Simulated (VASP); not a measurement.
# Si5W3 in VASP: single point with PBE

Aim: the single point of Si5W3 with PBE.

Program: VASP 6.6.1. These are calculated values, not measurements. Logs are shortened: lines on timing, memory, paths and dates and some standing lists are left out, and cuts for length are marked.

## (1) The cell of the first run

The cell holds a disordered packing, 24 atoms: a = 7.244 Å, b = 7.269 Å, c = 7.154 Å, α = 78.62°, β = 87.34°, γ = 100.56°.

## (2) Single point, PBE

File INCAR:

```
SYSTEM = Si5W3
  PREC = Accurate
  ENCUT = 520
  EDIFF = 1E-7
  ISMEAR = 0
  SIGMA = 0.1
  LREAL = Auto
  LASPH = .True.
  NELM = 60
  ALGO = Normal
  ISIF = 2
  LWAVE = .False.
  LCHARG = .False.
  GGA = PE
  NBANDS = 111
  ISYM = 0
```

File KPOINTS:

```
Automatic mesh
0
Gamma
  2 2 2
  0.5 0.5 0.5
```

File POSCAR:

```
Si5W3
1.0
    7.2106387443     -0.6682008124      0.2008928618
   -0.6910348736      7.1999048593      0.7247417620
    0.2023248561      0.7286524317      7.1136230182
Si W
15 9
Direct
    0.6733616878      0.8314838817      0.2517718892
    0.1896214777      0.8101192992      0.9209871612
    0.1160067840      0.7869429582      0.6117937161
    0.1993404681      0.1894373190      0.2981440326
    0.9369964559      0.0868735438      0.8545262969
    0.4843654067      0.6694663559      0.0175946637
    0.3372732557      0.7569216557      0.3787489245
    0.5160645685      0.9029144675      0.6272550770
    0.5073146762      0.0273619936      0.9678207269
    0.0062869164      0.8869648079      0.1861146424
    0.2284658092      0.2771686395     -0.0465008589
    0.6201073112      0.3652542068     -0.0208837240
    0.0841448090      0.3789582469      0.5564961767
    0.7672602436      0.7209237638      0.7680752438
    0.8099171290      0.3501660133      0.2570034932
    0.1377651295      0.5360349612      0.1899498680
    0.4911518845      0.4751572229      0.3591892448
    0.8836824519      1.0244252353      0.5096956704
    0.4280115768      0.5349144071      0.7111590103
    0.8501745329      0.6131984283      0.4590304481
    0.9747396866      0.4846584814      0.8589782745
    0.6858308287      0.2437987105      0.6657223798
    0.2788541026      0.1121473602      0.6681493719
    0.5223614102      0.1042959434      0.3012594130
```

Potentials or basis: VASP PAW PBE potentials, release 64 (Si, W_sv).

Started as:

```console
> cat potpaw_PBE.64/Si/POTCAR potpaw_PBE.64/W_sv/POTCAR > POTCAR
> mpirun -np 1 vasp_std > vasp.out
```

OUTCAR:

```text
SYSTEM = Si5W3
   PREC = Accurate
   ENCUT = 520
   EDIFF = 1E-7
   ISMEAR = 0
   LREAL = Auto
   LASPH = .True.
   NELM = 60
   ISIF = 2
   GGA = PE
   ISYM = 0

 ion  position               nearest neighbor table
   1  0.673  0.831  0.252-  10 2.38   7 2.48  24 2.51  20 2.52   6 2.54  17 2.63   9 2.70  18 2.86
                             8 3.04
   2  0.190  0.810  0.921-   3 2.33  16 2.44  10 2.48  23 2.51   6 2.60   9 2.62  21 2.71   5 2.95
                             8 2.98
   3  0.116  0.787  0.612-   7 2.33   2 2.33  20 2.52  21 2.55  23 2.56  14 2.64  18 2.65   8 2.88
                            13 3.04  19 3.18
   4  0.199  0.189  0.298-  11 2.41  24 2.53  16 2.61  18 2.63  10 2.67  13 2.70  23 2.71  17 2.79

   5  0.937  0.087  0.855-  11 2.52  22 2.61  18 2.63  10 2.65  13 2.71  23 2.72  21 2.86  14 2.91
                             2 2.95   9 3.11
   6  0.484  0.669  0.018-   9 2.53   1 2.54  14 2.58  17 2.58  19 2.59   2 2.60  12 2.64  16 2.67
                             8 2.94   7 2.98
   7  0.337  0.757  0.379-   3 2.33   1 2.48  17 2.53   8 2.53  24 2.57  16 2.58  19 2.78   6 2.98
                            13 3.01  10 3.03
   8  0.516  0.903  0.627-  24 2.49   7 2.53  23 2.54  14 2.57  19 2.57  22 2.63  18 2.69   9 2.76
                             3 2.88   6 2.94   2 2.98   1 3.04
   9  0.507  0.027  0.968-  12 2.46   6 2.53  22 2.54  24 2.56   2 2.62   1 2.70   8 2.76  23 2.81
                            11 2.95   5 3.11
  10  0.006  0.887  0.186-   1 2.38   2 2.48  20 2.55   5 2.65   4 2.67  18 2.86  16 2.88   7 3.03
                            11 3.10
  11  0.228  0.277  0.953-   4 2.41  19 2.47   5 2.52  23 2.61  21 2.62  12 2.81  16 2.91   9 2.95
                            13 3.07  10 3.10
  12  0.620  0.365  0.979-   9 2.46  15 2.47  21 2.60  22 2.62   6 2.64  24 2.65  19 2.66  14 2.72
                            11 2.81  17 3.13
  13  0.084  0.379  0.556-  21 2.57  23 2.62  16 2.63  20 2.64   4 2.70   5 2.71  18 2.81  22 2.89
                            19 2.90  15 3.00   7 3.01   3 3.04  11 3.07  17 3.11
  14  0.767  0.721  0.768-  21 2.50  18 2.56  20 2.57   8 2.57   6 2.58   3 2.64  19 2.67  12 2.72
                             5 2.91
  15  0.810  0.350  0.257-  24 2.45  12 2.47  16 2.48  20 2.60  17 2.75  18 2.83  22 2.93  21 2.94
                            13 3.00
  16  0.138  0.536  0.190-   2 2.44  15 2.48   7 2.58   4 2.61  13 2.63   6 2.67  21 2.75  10 2.88
                            11 2.91  17 2.95  20 2.97
  17  0.491  0.475  0.359-   7 2.53   6 2.58   1 2.63  19 2.67  15 2.75  20 2.79   4 2.79  24 2.85
                            16 2.95  22 3.05  13 3.11  12 3.13  23 3.18
  18  0.884  0.024  0.510-  14 2.56   5 2.63   4 2.63   3 2.65   8 2.69  22 2.69  13 2.81  15 2.83
                             1 2.86  10 2.86  20 3.05  23 3.13  24 3.16
  19  0.428  0.535  0.711-  11 2.47   8 2.57   6 2.59  12 2.66  14 2.67  17 2.67   7 2.78  13 2.90
                            22 3.12  23 3.15   3 3.18  21 3.33  20 3.37
  20  0.850  0.613  0.459-   3 2.52   1 2.52  10 2.55  14 2.57  15 2.60  13 2.64  17 2.79  22 2.81
                            16 2.97  18 3.05  21 3.06  19 3.37
  21  0.975  0.485  0.859-  14 2.50   3 2.55  13 2.57  12 2.60  11 2.62   2 2.71  16 2.75   5 2.86
                            15 2.94  22 3.04  20 3.06  19 3.33
  22  0.686  0.244  0.666-   9 2.54   5 2.61  12 2.62   8 2.63  18 2.69  20 2.81  13 2.89  23 2.93
                            15 2.93  21 3.04  17 3.05  19 3.12  24 3.18
  23  0.279  0.112  0.668-   2 2.51   8 2.54   3 2.56  11 2.61  13 2.62   4 2.71   5 2.72   9 2.81
                            22 2.93  24 3.11  18 3.13  19 3.15  17 3.18
  24  0.522  0.104  0.301-  15 2.45   8 2.49   1 2.51   4 2.53   9 2.56   7 2.57  12 2.65  17 2.85
                            23 3.11  18 3.16  22 3.18

IMPORTANT INFORMATION: All symmetrisations will be switched off!
NOSYMM: (Re-)initialisation of all symmetry stuff for point group C_1.

----------------------------------------------------------------------------------------

                                     Primitive cell

  volume of cell :     361.7259

  direct lattice vectors                    reciprocal lattice vectors
     7.210638744 -0.668200812  0.200892862     0.140131859  0.013995113 -0.005419142
    -0.691034874  7.199904859  0.724741762     0.013545366  0.141690487 -0.014898693
     0.202324856  0.728652432  7.113623018    -0.005337418 -0.014830773  0.142246274

  length of vectors
     7.244319248  7.269209710  7.153705484     0.140933205  0.143114087  0.143116884

  position of ions in fractional coordinates (direct lattice)
     0.673361688  0.831483882  0.251771889
     0.189621478  0.810119299  0.920987161
     0.116006784  0.786942958  0.611793716
     0.199340468  0.189437319  0.298144033
     0.936996456  0.086873544  0.854526297
     0.484365407  0.669466356  0.017594664
[... 16 lines left out ...]
     0.278854103  0.112147360  0.668149372
     0.522361410  0.104295943  0.301259413

  ion indices of the primitive-cell ions
   primitive index   ion index
                 1           1
                 2           2
                 3           3
                 4           4
                 5           5
                 6           6
[... 16 lines left out ...]
                23          23
                24          24

----------------------------------------------------------------------------------------

 KPOINTS: Automatic mesh

Automatic generation of k-mesh.
 Grid dimensions read from file:
 generate k-points for:    2    2    2

 Generating k-lattice:

  Cartesian coordinates                     Fractional coordinates (reciprocal lattice)
     0.070065930  0.006997556 -0.002709571     0.500000000 -0.000000000  0.000000000
     0.006772683  0.070845243 -0.007449346     0.000000000  0.500000000  0.000000000
    -0.002668709 -0.007415387  0.071123137     0.000000000  0.000000000  0.500000000

  Length of vectors
     0.070466602  0.071557044  0.071558442

  Shift w.r.t. Gamma in fractional coordinates (k-lattice)
     0.500000000  0.500000000  0.500000000

 Subroutine IBZKPT returns following result:
 ===========================================

 Found      4 irreducible k-points:

 Following reciprocal coordinates:
            Coordinates               Weight
  0.250000  0.250000  0.250000      2.000000
 -0.250000  0.250000  0.250000      2.000000
  0.250000 -0.250000  0.250000      2.000000
 -0.250000 -0.250000  0.250000      2.000000
   k-points           NKPTS =      4   k-points in BZ     NKDIM =      4   number of bands    NBANDS=    111
   number of dos      NEDOS =    301   number of ions     NIONS =     24
   total plane-waves  NPLWV = 157464
   dimension x,y,z NGX =    54 NGY =   54 NGZ =   54
   dimension x,y,z NGXF=   108 NGYF=  108 NGZF=  108
   ions per type =              15   9
   NGX,Y,Z   is equivalent  to a cutoff of  12.39, 12.35, 12.55 a.u.
   NGXF,Y,Z  is equivalent  to a cutoff of  24.78, 24.70, 25.10 a.u.
 SYSTEM =  Si5W3
   PREC   = accura    normal or accurate (medium, high low for compatibility)
   ISTART =      0    job   : 0-new  1-cont  2-samecut
   ICHARG =      2    charge: 1-file 2-atom 10-const
   ISPIN  =      1    spin polarized calculation?
   LNONCOLLINEAR =      F non collinear calculations
   LSORBIT =      F    spin-orbit coupling
   LASPH  =      T    aspherical Exc in radial PAW
   ENCUT  =  520.0 eV  38.22 Ry    6.18 a.u.  13.47 13.52 13.30*2*pi/ulx,y,z
   NELM   =     60;   NELMIN=  2; NELMDL= -5     # of ELM steps
   EDIFF  = 0.1E-06   stopping-criterion for ELM
   LREAL  =      T    real-space projection
   EDIFFG = 0.1E-05   stopping-criterion for IOM
   NSW    =      0    number of steps for IOM
   IBRION =     -1    ionic relax: 0-MD 1-quasi-New 2-CG
   NFREE  =      0    steps in history (QN), initial steepest desc. (CG)
   ISIF   =      2    stress and relaxation
   ISYM   =      0    0-nonsym 1-usesym 2-fastsym
   POTIM  = 0.5000    time-step for ionic-motion
   TEBEG  =    0.0;   TEEND  =   0.0 temperature during run
   PSTRESS=    0.0 pullay stress
   NELECT =     186.0000    total number of electrons
   NUPDOWN=      -1.0000    fix difference up-down
   EMIN   =  10.00;   EMAX   =-10.00  energy-range for DOS
   EFERMI =   0.00;   METHOD = LEGACY
   ISMEAR =     0;   SIGMA  =   0.10  broadening in eV -4-tet -1-fermi 0-gaus
   EFERMI_NEDOS =   21; number of points for ismear=-14 and -15
   IALGO  =     38    algorithm
   IMIX   =      4    mixing-type and parameters
     AMIX     =   0.40;   BMIX     =  1.00
     AMIX_MAG =   1.60;   BMIX_MAG =  1.00
  volume/ion in A,a.u.               =      15.07       101.71
  Fermi-wavevector in a.u.,A,eV,Ry     =   1.311553  2.478476 23.404361  1.720172
  Thomas-Fermi vector in A             =   2.442007
   LORBIT       =      0    0 simple, 1 ext, 2 COOP (PROOUT), +10 PAW based schemes
   GGA     = PE    functional components
   LHFCALC =     F    Hartree Fock is set to
   AEXX    =    0.0000 exact exchange contribution
   IVDW    =     0    specifies the selected vdW correction
   LEPSILON=     F    determine dielectric tensor
   LRPA    =     F    only Hartree local field effects (RPA)
 non-spin polarized calculation
 Gauss-broadening in eV      SIGMA  =   0.10
  energy-cutoff  :      520.00
  volume of cell :      361.73
 maximum number of plane-waves:      9743
 NGX is ok and might be reduce to    54

 number of electron     186.0000000 magnetization

 Free energy of the ion-electron system (eV)
  ---------------------------------------------------
  ext. energy  EPLUGINS =         0.00000000
  ---------------------------------------------------
  free energy    TOTEN  =      -195.68134608 eV

  energy without entropy =     -195.63261913  energy(sigma->0) =     -195.65698261

 E-fermi :  10.2376     XC(G=0): -12.0451

 val. band max:       10.2123325189   @ k =   0.2500   0.2500   0.2500
 cond. band min:      10.2825507807   @ k =   0.2500  -0.2500   0.2500
 fundamental gap:      0.0702182618
 Fermi energy:        10.2376436974

 k-point     1 :       0.2500    0.2500    0.2500
  band No.  band energies     occupation
      1     -63.7668      2.00000
      2     -63.7125      2.00000
      3     -63.6166      2.00000
      4     -63.5809      2.00000
      5     -63.5754      2.00000
      6     -63.5445      2.00000
[... 421 lines left out ...]
    104      12.0634      0.00000
    105      12.2013      0.00000
 [bands above 105 left out]

------------------------ aborting loop because EDIFF is reached ----------------------------------------

  FORCE on cell =-STRESS in cart. coord.  units (eV):
  Direction    XX          YY          ZZ          XY          YZ          ZX
  --------------------------------------------------------------------------------------
  -------------------------------------------------------------------------------------
  Total        0.2702359      0.3176900      0.2230183     -0.1425942      0.1242802     -0.1498751
  in kB        1.1969447      1.4071308      0.9878054     -0.6315865      0.5504689     -0.6638354
  external PRESSURE =       1.1972936 kB  Pullay stress =       0.0000000 kB

 VOLUME and BASIS-vectors are now :
 -----------------------------------------------------------------------------
  energy-cutoff  :      520.00
  volume of cell :      361.73
      direct lattice vectors                 reciprocal lattice vectors
     7.210638744 -0.668200812  0.200892862     0.140131859  0.013995113 -0.005419142
    -0.691034874  7.199904859  0.724741762     0.013545366  0.141690487 -0.014898693
     0.202324856  0.728652432  7.113623018    -0.005337418 -0.014830773  0.142246274

 POSITION                                       TOTAL-FORCE (eV/Angst)
 -----------------------------------------------------------------------------------
      4.33172      5.72012      2.52889         0.003530      0.003687     -0.013197
      0.99381      6.37716      7.17678         0.026118     -0.011365     -0.006101
      0.41646      6.03418      4.94571        -0.010369      0.002991     -0.008284
      1.36679      1.44797      2.29822        -0.007253     -0.001975     -0.009604
      6.86920      0.62203      6.32997        -0.001263      0.005907      0.011852
      3.03352      4.50926      0.70766        -0.007616     -0.000986     -0.020200
[... 16 lines left out ...]
      2.06840      1.10797      4.89026        -0.021825     -0.000932      0.003501
      3.75544      0.62139      2.32357         0.021008     -0.008099     -0.016983
 -----------------------------------------------------------------------------------
    total drift:                               -0.007037      0.001232      0.001392

  FREE ENERGIE OF THE ION-ELECTRON SYSTEM (eV)
  ---------------------------------------------------
  free  energy   TOTEN  =      -195.6813460784 eV

  energy  without entropy=     -195.6326191325  energy(sigma->0) =     -195.65698261
```

It took 7.1 min on 1 thread of Intel Xeon 8481C, shared host; peak memory 0.43 GiB.

What came out:

| Item | Value |
| --- | --- |
| Free energy | -195.6813 eV |
| Pressure | 0.1 GPa |
| Largest force | 0.063 eV/Å |
| Band gap on the k mesh | 0.07 eV (least direct gap 0.15 eV) |

Forces on the atoms (eV/Å):
```
Si   0.004  0.004 -0.013
Si   0.026 -0.011 -0.006
Si  -0.010  0.003 -0.008
Si  -0.007 -0.002 -0.010
Si  -0.001  0.006  0.012
Si  -0.008 -0.001 -0.020
Si   0.010  0.000  0.009
Si   0.007 -0.011  0.002
Si  -0.002 -0.015  0.018
Si  -0.005  0.017  0.014
Si  -0.017 -0.012  0.013
Si  -0.003  0.008  0.003
Si  -0.010 -0.001 -0.007
Si  -0.011  0.005 -0.006
Si   0.009 -0.002  0.008
W    0.001  0.005  0.030
W   -0.019  0.023 -0.050
W    0.017 -0.024 -0.008
W   -0.005  0.043  0.046
W    0.018  0.008 -0.027
W    0.000 -0.020  0.005
W    0.008 -0.015  0.010
W   -0.022 -0.001  0.004
W    0.021 -0.008 -0.017
```

Stress tensor (GPa, compression positive):
```
 0.12 -0.06 -0.07
-0.06  0.14  0.06
-0.07  0.06  0.10
```

Caveat: the atoms stand as in a frame of molecular dynamics; spin-orbit coupling is left out, which moves the levels of the heavy elements.
